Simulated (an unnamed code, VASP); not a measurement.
One calculation of GaN, two programs

INCAR

```
PREC = Accurate ; ENCUT = 1330
EDIFF = 1E-6 ; ISMEAR = 0
SIGMA = 0.01 ; LREAL = False
LASPH = True ; NELM = 120
ALGO = Normal ; ISIF = 2
LWAVE = False ; LCHARG = False
NBANDS = 16 ; GGA_COMPAT = False
```

File KPOINTS:

```
regular mesh
0
Gamma
  14 14 14
```

The input POSCAR:

```
GaN
1.0
    0.0000000000      2.1352350000      2.1352350000
    2.1352350000      0.0000000000      2.1352350000
    2.1352350000      2.1352350000      0.0000000000
Ga N
1 1
Direct
    0.0000000000      0.0000000000      0.0000000000
    0.5000000000      0.5000000000      0.5000000000
```

Input for the unnamed code:

```yaml
crystal:
  lattice:
    - [0.0, 2.135235, 2.135235]
    - [2.135235, 0.0, 2.135235]
    - [2.135235, 2.135235, 0.0]
  atoms:
    - { symbol: Ga, position: [0.0, 0.0, 0.0] }
    - { symbol: "N", position: [0.5, 0.5, 0.5] }
basis:
  ecutwfc: 420
kpoints:
  mp_grid: { grid: [14, 14, 14] }
hamiltonian:
  xc: lda
  pseudopotentials: { kind: paw, paw: { folder: soft_1 } }
scf:
  occupations: { method: gaussian, width: 0.01 }
output:
  forces: true
  stress: true
  eigenvalues: true
```

Alike in both runs: task single point; functional LDA; k mesh 14 × 14 × 14; occupations gaussian, width 0.01 eV; no spin polarisation.

|  | VASP | unnamed code |
| --- | --- | --- |
| version | VASP 6.6.1 | unnamed code |
| potentials or method | VASP PAW LDA potentials, release 64 (Ga_d, N_h) | scalar-relativistic, plane waves, PAW |
| plane-wave cutoff (eV) | 1330 | 420 |
| valence electrons in the cell | 18 | 18 |

VASP gave:

- gap on the k mesh at the Fermi level (eV): 0.22
- least direct gap on the mesh (eV): 2.45
- pressure (GPa): -12.7

Question: What did the unnamed code give for the same quantities?

Answer: gap on the k mesh at the Fermi level (eV): 0.20; least direct gap on the mesh (eV): 2.42; pressure (GPa): -13.7.

The unnamed code warns that its potentials were made for another functional, while VASP's fit it. LDA's correlation is that of Perdew and Zunger in VASP and of Perdew and Wang (1992) in the unnamed code.

How long it took:

- unnamed code: 0.6 s of wall time on 2 threads of an Intel Xeon 6975P-C (Granite Rapids), started by `dft run input.yaml --threads 2 --pin off --max-ram 6144MiB --backend cpu --events-out ev --progress --plain --runs-dir out`.

Each run was timed once on a shared host, so it is rough. A time includes anything else that the run computed. The unnamed code was a development build.
